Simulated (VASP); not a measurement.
# KBr (Fm-3m) in VASP: notebook

The runs below take KBr through elastic constants, with PBEsol.

Everything below comes from runs of VASP 6.6.1. Logs are shortened: lines on timing, memory, paths and dates and some standing lists are left out, and cuts for length are marked.

## Step 1: The cell of the first run

The structure is cubic, space group Fm-3m (No. 225). Conventional cell: a = 5.772 Å, b = 5.772 Å, c = 5.772 Å, α = 90.00°, β = 90.00°, γ = 90.00°. Within 3.8 Å of K (site symmetry m-3m) lie 6 Br at 2.89 Å. Within 3.8 Å of Br (site symmetry m-3m) lie 6 K at 2.89 Å.

## Step 2: Elastic constants, PBEsol

Input file INCAR:

```
SYSTEM = KBr
PREC     = Accurate       ! precision mode
ENCUT    = 600            ! plane-wave cutoff, eV
EDIFF    = 1E-8           ! SCF threshold, eV
ISMEAR   = 0              ! smearing method
SIGMA    = 0.01           ! smearing width, eV
LREAL    = .False.        ! projectors in reciprocal space
LASPH    = .True.         ! aspherical terms in the spheres
NELM     = 100            ! most SCF steps
ALGO     = Normal         ! electronic algorithm
ISIF     = 3              ! what is computed and relaxed
LWAVE    = .False.        ! write WAVECAR
LCHARG   = .False.        ! write CHGCAR
GGA      = PS             ! functional
IBRION   = 6              ! ionic algorithm
NFREE    = 2            
POTIM    = 0.015          ! step
NSW      = 1              ! ionic steps
```

Input file KPOINTS:

```
Automatic mesh
0
Gamma
  6 6 6
  0 0 0
```

Input file POSCAR:

```
KBr
1.0
    0.0000000000      2.8860910002      2.8860910002
    2.8860910002      0.0000000000      2.8860910002
    2.8860910002      2.8860910002      0.0000000000
K Br
1 1
Direct
    0.0000000000      0.0000000000      0.0000000000
    0.5000000000      0.5000000000      0.5000000000
```

Potentials or basis: VASP PAW PBE potentials, release 64 (K_sv, Br).

Run with:

```
> cat potpaw_PBE.64/K_sv/POTCAR potpaw_PBE.64/Br/POTCAR > POTCAR
> mpirun -np 1 vasp_std > vasp.out
```

OUTCAR:

```text
SYSTEM = KBr
   PREC = Accurate
   ENCUT = 600
   EDIFF = 1E-8
   ISMEAR = 0
   LREAL = .False.
   LASPH = .True.
   NELM = 100
   ISIF = 3
   GGA = PS
   IBRION = 6
   NFREE = 2
   POTIM = 0.015
   NSW = 1

 ion  position               nearest neighbor table
   1  0.000  0.000  0.000-   2 2.89   2 2.89   2 2.89   2 2.89   2 2.89   2 2.89
   2  0.500  0.500  0.500-   1 2.89   1 2.89   1 2.89   1 2.89   1 2.89   1 2.89

  LATTYP: Found a face centered cubic cell.
 ALAT       =     5.7721820004

  Lattice vectors:

 A1 = (   0.0000000000,   2.8860910002,   2.8860910002)
 A2 = (   2.8860910002,   0.0000000000,   2.8860910002)
 A3 = (   2.8860910002,   2.8860910002,   0.0000000000)

Analysis of symmetry for initial positions (statically):
=====================================================================
 Subroutine PRICEL returns:
 Original cell was already a primitive cell.

 Routine SETGRP: Setting up the symmetry group for a
 face centered cubic supercell.

 Subroutine GETGRP returns: Found 48 space group operations
 (whereof 48 operations were pure point group operations)
 out of a pool of 48 trial point group operations.

The static configuration has the point symmetry O_h .

Analysis of symmetry for dynamics (positions and initial velocities):
=====================================================================
 Subroutine PRICEL returns:
 Original cell was already a primitive cell.

 Routine SETGRP: Setting up the symmetry group for a
 face centered cubic supercell.

 Subroutine GETGRP returns: Found 48 space group operations
 (whereof 48 operations were pure point group operations)
 out of a pool of 48 trial point group operations.

The dynamic configuration has the point symmetry O_h .

 Subroutine INISYM returns: Found 48 space group operations
 (whereof 48 operations are pure point group operations),
 and found     1 'primitive' translations

----------------------------------------------------------------------------------------

                                     Primitive cell

  volume of cell :      48.0795

  direct lattice vectors                    reciprocal lattice vectors
     0.000000000  2.886091000  2.886091000    -0.173244711  0.173244711  0.173244711
     2.886091000  0.000000000  2.886091000     0.173244711 -0.173244711  0.173244711
     2.886091000  2.886091000  0.000000000     0.173244711  0.173244711 -0.173244711

  length of vectors
     4.081549035  4.081549035  4.081549035     0.300068641  0.300068641  0.300068641

  position of ions in fractional coordinates (direct lattice)
     0.000000000  0.000000000  0.000000000
     0.500000000  0.500000000  0.500000000

  ion indices of the primitive-cell ions
   primitive index   ion index
                 1           1
                 2           2

----------------------------------------------------------------------------------------

 KPOINTS: Automatic mesh

Automatic generation of k-mesh.
 Grid dimensions read from file:
 generate k-points for:    6    6    6

 Generating k-lattice:

  Cartesian coordinates                     Fractional coordinates (reciprocal lattice)
    -0.028874118  0.028874118  0.028874118     0.166666667  0.000000000  0.000000000
[... 103 lines left out ...]

  FORCE on cell =-STRESS in cart. coord.  units (eV):
  Direction    XX          YY          ZZ          XY          YZ          ZX
  --------------------------------------------------------------------------------------
  -------------------------------------------------------------------------------------
  Total        4.6017005      4.6017005      4.6017005      0.0000000      0.0000000     -0.0000000
  in kB      153.3447374    153.3447374    153.3447374      0.0000000      0.0000000     -0.0000000
  external PRESSURE =     153.3447374 kB  Pullay stress =       0.0000000 kB
[... 89 lines left out ...]
  FREE ENERGIE OF THE ION-ELECTRON SYSTEM (eV)
  ---------------------------------------------------
  free  energy   TOTEN  =        -5.6473412040 eV

  energy  without entropy=       -5.6473412040  energy(sigma->0) =       -5.64734120

[... ionic steps 4 to 14 ...]

--------------------------------------- Ionic step       15  -------------------------------------------

 number of electron      16.0000000 magnetization

------------------------ aborting loop because EDIFF is reached ----------------------------------------
[... 67 lines left out ...]
--------------------------------------- Ionic step       17  -------------------------------------------

 number of electron      15.9999999 magnetization

 Free energy of the ion-electron system (eV)
  ---------------------------------------------------
  ext. energy  EPLUGINS =         0.00000000
  ---------------------------------------------------
  free energy    TOTEN  =        -5.72272343 eV

  energy without entropy =       -5.72272343  energy(sigma->0) =       -5.72272343

 E-fermi :   0.4031     XC(G=0):  -9.3464

 val. band max:        0.3475193966   @ k =   0.0000   0.0000   0.0000
 cond. band min:       5.1313397922   @ k =   0.0000   0.5000   0.5000
 fundamental gap:      4.7838203956
 Fermi energy:         0.4030904401

 k-point     1 :       0.0000    0.0000    0.0000
  band No.  band energies     occupation
      1     -26.7372      2.00000
      2     -12.7002      2.00000
      3     -10.3104      2.00000
      4     -10.3103      2.00000
      5     -10.3103      2.00000
      6       0.3473      2.00000
      7       0.3473      2.00000
      8       0.3475      2.00000
      9       5.9483      0.00000
     10       7.5312      0.00000
     11       7.5314      0.00000
     12       7.5314      0.00000
[... 331 lines left out ...]
 k-point    24 :       0.0000   -0.3333    0.3333
  band No.  band energies     occupation
      1     -26.6770      2.00000
      2     -12.8527      2.00000
      3     -10.6395      2.00000
      4     -10.3876      2.00000
      5      -9.9856      2.00000
      6      -1.2005      2.00000
      7      -0.6309      2.00000
      8      -0.4285      2.00000
      9       7.2629      0.00000
     10       9.0162      0.00000
     11      10.2238      0.00000
     12      10.6355      0.00000

 [... further k-points ...]

------------------------ aborting loop because EDIFF is reached ----------------------------------------

  FORCE on cell =-STRESS in cart. coord.  units (eV):
  Direction    XX          YY          ZZ          XY          YZ          ZX
  --------------------------------------------------------------------------------------
  -------------------------------------------------------------------------------------
  Total        4.6077940      4.6006052      4.6006052      0.0000000      0.0000000      0.0000000
  in kB      153.5477938    153.3082381    153.3082381      0.0000000      0.0000000      0.0000000
  external PRESSURE =     153.3880900 kB  Pullay stress =       0.0000000 kB
[... 17 lines left out ...]
  FREE ENERGIE OF THE ION-ELECTRON SYSTEM (eV)
  ---------------------------------------------------
  free  energy   TOTEN  =        -5.7227234275 eV

  energy  without entropy=       -5.7227234275  energy(sigma->0) =       -5.72272343

 INTERNAL STRAIN TENSORS FROM STRAINED CELLS
 ============================================

 INTERNAL STRAIN TENSOR FOR ION    1 for displacements in x,y,z  (eV/Angst):
          X           Y           Z          XY          YZ          ZX
  --------------------------------------------------------------------------------
  x    -0.00000    -0.00000    -0.00000    -0.00000    -0.00000    -0.00000
  y    -0.00000     0.00000     0.00000     0.00000     0.00000     0.00000
  z     0.00000     0.00000     0.00000     0.00000    -0.00000    -0.00000

 INTERNAL STRAIN TENSORS FROM DISPLACED ATOMS
 ============================================

 INTERNAL STRAIN TENSOR FOR ION    1 for displacements in x,y,z  (eV/Angst):
          X           Y           Z          XY          YZ          ZX
  --------------------------------------------------------------------------------
  x     0.00000     0.00000     0.00000     0.00000     0.00000     0.00000
  y     0.00000     0.00000     0.00000     0.00000     0.00000     0.00000
  z     0.00000     0.00000     0.00000     0.00000     0.00000     0.00000

 INTERNAL STRAIN TENSOR FOR ION    2 for displacements in x,y,z  (eV/Angst):
          X           Y           Z          XY          YZ          ZX
  --------------------------------------------------------------------------------
  x     0.00000     0.00000     0.00000     0.00000     0.00000     0.00000
  y     0.00000     0.00000     0.00000     0.00000     0.00000     0.00000
  z     0.00000     0.00000     0.00000     0.00000     0.00000     0.00000

 Eigenvectors and eigenvalues of the dynamical matrix
 ----------------------------------------------------

   1 f  =    6.980358 THz    43.858881 2PiTHz  232.839668 cm-1    28.868427 meV
             X         Y         Z           dx          dy          dz
      0.000000  0.000000  0.000000     0.000000   -0.819333   -0.000000
      2.886091  2.886091  2.886091     0.000000    0.573318    0.000000
[... 21 lines left out ...]
   6 f/i=    0.001076 THz     0.006763 2PiTHz    0.035903 cm-1     0.004451 meV
             X         Y         Z           dx          dy          dz
      0.000000  0.000000  0.000000     0.000000   -0.351280    0.453097
      2.886091  2.886091  2.886091     0.000000   -0.502016    0.647523

--------------------------------------------------------------------------------------------------------

 ELASTIC MODULI CONTR FROM IONIC RELAXATION (kBar)
 Direction    XX          YY          ZZ          XY          YZ          ZX
 --------------------------------------------------------------------------------
 XX           0.0000      0.0000      0.0000      0.0000      0.0000      0.0000
 YY           0.0000      0.0000      0.0000      0.0000      0.0000      0.0000
 ZZ           0.0000      0.0000      0.0000      0.0000      0.0000      0.0000
 XY           0.0000      0.0000      0.0000      0.0000      0.0000      0.0000
 YZ           0.0000      0.0000      0.0000      0.0000      0.0000      0.0000
 ZX           0.0000      0.0000      0.0000      0.0000      0.0000      0.0000
 --------------------------------------------------------------------------------

 TOTAL ELASTIC MODULI (kBar)
 Direction    XX          YY          ZZ          XY          YZ          ZX
 --------------------------------------------------------------------------------
 XX        1804.9825     39.7493     39.7493     -0.0000     -0.0000     -0.0000
 YY          39.7493   1804.9825     39.7493     -0.0000     -0.0000      0.0000
 ZZ          39.7493     39.7493   1804.9825     -0.0000      0.0000      0.0000
 XY          -0.0000     -0.0000     -0.0000    -38.2548      0.0000      0.0000
 YZ          -0.0000     -0.0000      0.0000      0.0000    -38.2548      0.0000
 ZX          -0.0000      0.0000      0.0000      0.0000      0.0000    -38.2548
 --------------------------------------------------------------------------------
```

It took 17 min on 1 thread of AMD EPYC 9755, shared host; peak memory 0.24 GiB.

What came out:

| Item | Value |
| --- | --- |
| Elastic constants C11, C12, C44 | 196, 19, -4 GPa |
| Voigt bulk modulus | 78 GPa |
| Highest phonon frequency at Γ, LO-TO splitting left out | 233 cm⁻¹ |

Phonon frequencies in cm⁻¹ (negative: imaginary):
```tsv
q point	frequencies
(0.000, 0.000, 0.000)	0 0 0 233 233 233
```

Elastic tensor in Voigt notation (GPa, in the Cartesian axes of the cell as first typed):
```
196  19  19   0   0   0
 19 196  19   0   0   0
 19  19 196   0   0   0
  0   0   0  -4   0   0
  0   0   0   0  -4   0
  0   0   0   0   0  -4
```

Clamped-ion elastic tensor (GPa):
```
196  19  19   0   0   0
 19 196  19   0   0   0
 19  19 196   0   0   0
  0   0   0  -4   0   0
  0   0   0   0  -4   0
  0   0   0   0   0  -4
```

Note on the elastic constants: the cell is under a pressure of 15.3 GPa, the mean of the first three numbers on OUTCAR's first "in kB" line. VASP's IBRION = 6 tables leave the pressure out of the nine constants of the upper-left block (C11, C12, …, C33). This is a convention, and it matters only for a stressed cell: the moduli and the test of stability need the slopes of stress against strain, which include it. So 15.3 GPa was added to those nine, and the others, such as C44, are unchanged. That makes C11 196 GPa in place of 180, and the Voigt bulk modulus 78 GPa in place of 63. The table in the OUTCAR excerpt is as VASP printed it.

Caveat: the cell is under stress, which shifts elastic constants; the elastic tensor has a negative eigenvalue, so either the cell is unstable as it stands or the mesh is too thin; the PAW data sets were made with another functional, which shifts forces and pressure a little.

## Step 3: Elastic constants, PBEsol

This run uses another cell than the first one, of 25.91 Å³/atom.

Input file INCAR:

```
SYSTEM = KBr
PREC = Accurate
ENCUT = 600
EDIFF = 1E-8
ISMEAR = 0
SIGMA = 0.01
LREAL = .False.
LASPH = .True.
NELM = 60
ALGO = Normal
ISIF = 3
LWAVE = .False.
LCHARG = .True.
GGA = PS
NBANDS = 15
IBRION = 6
NFREE = 2
POTIM = 0.015
NSW = 1
```

KPOINTS is that of step 2.

Input file POSCAR:

```
KBr
1.0
    0.0000000000      2.9590403005      2.9590403005
    2.9590403005      0.0000000000      2.9590403005
    2.9590403005      2.9590403005      0.0000000000
K Br
1 1
Direct
    0.0000000000      0.0000000000      0.0000000000
    0.5000000000      0.5000000000      0.5000000000
```

Potentials or basis: VASP PAW PBE potentials, release 64 (K_sv, Br).

Run with:

```
> cat potpaw_PBE.64/K_sv/POTCAR potpaw_PBE.64/Br/POTCAR > POTCAR
> mpirun -np 1 vasp_std > vasp.out
```

OUTCAR:

```text
SYSTEM = KBr
   PREC = Accurate
   ENCUT = 600
   EDIFF = 1E-8
   ISMEAR = 0
   LREAL = .False.
   LASPH = .True.
   NELM = 60
   ISIF = 3
   GGA = PS
   IBRION = 6
   NFREE = 2
   POTIM = 0.015
   NSW = 1

 ion  position               nearest neighbor table
   1  0.000  0.000  0.000-   2 2.96   2 2.96   2 2.96   2 2.96   2 2.96   2 2.96
   2  0.500  0.500  0.500-   1 2.96   1 2.96   1 2.96   1 2.96   1 2.96   1 2.96

  LATTYP: Found a face centered cubic cell.
 ALAT       =     5.9180806010

  Lattice vectors:

 A1 = (   0.0000000000,   2.9590403005,   2.9590403005)
 A2 = (   2.9590403005,   0.0000000000,   2.9590403005)
 A3 = (   2.9590403005,   2.9590403005,   0.0000000000)

[... 1288 lines left out ...]
  --------------------------------------------------------------------------------
  x     0.00000     0.00000     0.00000     0.00000     0.00000     0.00000
  y     0.00000     0.00000     0.00000     0.00000     0.00000     0.00000
  z     0.00000     0.00000     0.00000     0.00000     0.00000     0.00000

 INTERNAL STRAIN TENSOR FOR ION    2 for displacements in x,y,z  (eV/Angst):
          X           Y           Z          XY          YZ          ZX
  --------------------------------------------------------------------------------
  x     0.00000     0.00000     0.00000     0.00000     0.00000     0.00000
  y     0.00000     0.00000     0.00000     0.00000     0.00000     0.00000
  z     0.00000     0.00000     0.00000     0.00000     0.00000     0.00000

 Eigenvectors and eigenvalues of the dynamical matrix
 ----------------------------------------------------

   1 f  =    6.191399 THz    38.901706 2PiTHz  206.522836 cm-1    25.605557 meV
             X         Y         Z           dx          dy          dz
      0.000000  0.000000  0.000000     0.000000    0.819492    0.000000
      2.959040  2.959040  2.959040     0.000000   -0.573091    0.000000
[... 21 lines left out ...]
   6 f/i=    0.000762 THz     0.004786 2PiTHz    0.025407 cm-1     0.003150 meV
             X         Y         Z           dx          dy          dz
      0.000000  0.000000  0.000000     0.000000    0.000000   -0.573091
      2.959040  2.959040  2.959040     0.000000    0.000000   -0.819492

--------------------------------------------------------------------------------------------------------

 ELASTIC MODULI CONTR FROM IONIC RELAXATION (kBar)
 Direction    XX          YY          ZZ          XY          YZ          ZX
 --------------------------------------------------------------------------------
 XX           0.0000      0.0000      0.0000      0.0000      0.0000      0.0000
 YY           0.0000      0.0000      0.0000      0.0000      0.0000      0.0000
 ZZ           0.0000      0.0000      0.0000      0.0000      0.0000      0.0000
 XY           0.0000      0.0000      0.0000      0.0000      0.0000      0.0000
 YZ           0.0000      0.0000      0.0000      0.0000      0.0000      0.0000
 ZX           0.0000      0.0000      0.0000      0.0000      0.0000      0.0000
 --------------------------------------------------------------------------------

 TOTAL ELASTIC MODULI (kBar)
 Direction    XX          YY          ZZ          XY          YZ          ZX
 --------------------------------------------------------------------------------
 XX        1367.6868     45.4586     45.4586      0.0000     -0.0000     -0.0000
 YY          45.4586   1367.6868     45.4586     -0.0000     -0.0000      0.0000
 ZZ          45.4586     45.4586   1367.6868     -0.0000     -0.0000     -0.0000
 XY           0.0000     -0.0000     -0.0000     -6.5454     -0.0000      0.0000
 YZ          -0.0000     -0.0000     -0.0000     -0.0000     -6.5454      0.0000
 ZX          -0.0000      0.0000     -0.0000      0.0000      0.0000     -6.5454
 --------------------------------------------------------------------------------
```

OSZICAR:

```text
N       E                     dE             d eps       ncg     rms          rms(c)
DAV:   1     0.113146000496E+03    0.11315E+03   -0.79241E+03   480   0.109E+03
DAV:   2     0.143676654839E-01   -0.11313E+03   -0.10231E+03   606   0.255E+02
[... 210 lines left out ...]
DAV:   2    -0.601804666530E+01   -0.21054E-02   -0.22328E-02  1117   0.761E-01    0.914E-02
DAV:   3    -0.601800599504E+01    0.40670E-04   -0.37022E-04  1338   0.903E-02    0.572E-02
DAV:   4    -0.601798049464E+01    0.25500E-04   -0.10996E-04  1103   0.596E-02    0.186E-02
DAV:   5    -0.601798219736E+01   -0.17027E-05   -0.15625E-05  1033   0.220E-02    0.452E-03
DAV:   6    -0.601798237337E+01   -0.17602E-06   -0.57627E-07  1222   0.544E-03    0.305E-03
DAV:   7    -0.601798234227E+01    0.31105E-07   -0.78781E-08  1075   0.189E-03    0.165E-03
DAV:   8    -0.601798234315E+01   -0.87948E-09   -0.28820E-08  1117   0.101E-03
  17 F= -.60179823E+01 E0= -.60179823E+01  d E =-.173413E-14
```

stdout:

```text
POSCAR found type information on POSCAR K Br
 POSCAR found :  2 types and       2 ions
 scaLAPACK will be used
 -----------------------------------------------------------------------------
|                                                                             |
|                                                                             |
|     You enforced a specific xc type in the INCAR file but a different       |
|     I HOPE YOU KNOW WHAT YOU ARE DOING!                                     |
|                                                                             |
[... 33 lines left out ...]
 Finite differences progress:
 bond charge predicted
 Finite differences progress:
 bond charge predicted
 Finite differences progress:
 bond charge predicted
 Finite differences progress:
 bond charge predicted
 Finite differences progress:
 bond charge predicted
 Finite differences progress:
```

Wall time 21 min (1 thread of AMD EPYC 9755, shared host); peak memory 0.24 GiB.

Results:

| Item | Value |
| --- | --- |
| Elastic constants C11, C12, C44 | 147, 15, -1 GPa |
| Voigt bulk modulus | 59 GPa |
| Highest phonon frequency at Γ, LO-TO splitting left out | 207 cm⁻¹ |

Phonon frequencies in cm⁻¹ (negative: imaginary):
| q point | frequencies |
| --- | --- |
| (0.000, 0.000, 0.000) | 0 0 0 207 207 207 |

Elastic tensor in Voigt notation (GPa, in the Cartesian axes of the cell as first typed):
```
147  15  15   0   0   0
 15 147  15   0   0   0
 15  15 147   0   0   0
  0   0   0  -1   0   0
  0   0   0   0  -1   0
  0   0   0   0   0  -1
```

Clamped-ion elastic tensor (GPa):
```
147  15  15   0   0   0
 15 147  15   0   0   0
 15  15 147   0   0   0
  0   0   0  -1   0   0
  0   0   0   0  -1   0
  0   0   0   0   0  -1
```

Note on the elastic constants: here the cell is under a pressure of 10.2 GPa, so 10.2 GPa was added to the nine constants of the upper-left block (C11, C12, …, C33). That makes C11 147 GPa in place of 137, and the Voigt bulk modulus 59 GPa in place of 49. The table in the OUTCAR excerpt is as VASP printed it.

Caveat: the cell is under stress, which shifts elastic constants; the elastic tensor has a negative eigenvalue, so either the cell is unstable as it stands or the mesh is too thin; the PAW data sets were made with another functional, which shifts forces and pressure a little.

(Continued in part 2 of 2.)
